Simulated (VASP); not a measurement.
Set up this calculation in VASP 6.6.1, as the native input.

```
Task                   : single point
Functional             : PBEsol
Potentials or basis    : VASP PAW PBE potentials, release 64 (W_sv, S)
Cutoff                 : 520 eV
k mesh                 : 10 × 10 × 2
Occupations            : gaussian, width 0.05 eV
Spin                   : no spin polarisation
Dipole correction      : no
Further INCAR settings : ALGO = Normal; EDIFF = 1e-06; NBANDS = 49
```

The structure of WS2 lies in POSCAR:

```
WS2
1.0
   -1.5790003843     -2.7349088907      0.0000000000
    1.5790003843     -2.7349088907      0.0000000000
    0.0000000000     -2.7349088907     18.4899900000
W S
3 6
Direct
   -0.3547500000     -0.3547500000      0.7095000000
    0.3119166667      0.3119166667      0.0428333333
    0.4785833333      0.4785833333      0.3761666667
    0.7701000000      0.7701000000      0.4598000000
   -0.0632333333     -0.0632333333      0.7931333333
    0.6034333333      0.6034333333      0.1264666667
    0.8547500000      0.8547500000      0.2905000000
    0.0214166667      0.0214166667      0.6238333333
    0.1880833333      0.1880833333      0.9571666667
```

This cell differs from its parent crystal: the part above a cut slid along it.

These files were run (other wordings do the same):

INCAR

```
PREC = Accurate
ENCUT = 520
EDIFF = 1E-6
ISMEAR = 0
SIGMA = 0.05
LREAL = F
LASPH = T
NELM = 80
ALGO = Normal
ISIF = 2
LWAVE = F
LCHARG = F
GGA = PS
NBANDS = 49
```

KPOINTS

```
Automatic mesh
0
Gamma
  10 10 2
```

Potentials or basis: VASP PAW PBE potentials, release 64 (W_sv, S).

The run is started by

```sh
$ cat potpaw_PBE.64/W_sv/POTCAR potpaw_PBE.64/S/POTCAR > POTCAR
$ mpirun -np 1 vasp_std > vasp.out
```

Results of the run:

```yaml
Pressure: 11.9 GPa
Largest_force: 18.482 eV/Å
Band_gap_on_the_k_mesh: 0.19 eV (least direct gap 0.37 eV)
```

Caveat: the cell differs from its parent crystal (the part above a cut slid along it); the stress differs along the axes, from -1 to 26 GPa; the PAW data sets were made with another functional, which shifts forces and pressure a little; spin-orbit coupling is left out, which moves the levels of the heavy elements; this functional lacks dispersion, which binds layers or chains, so the pressure and a relaxed spacing across them are unreliable.

Wall time 11 min on 1 thread of Intel Xeon 8481C, with other jobs on the host, peak memory 0.49 GiB.
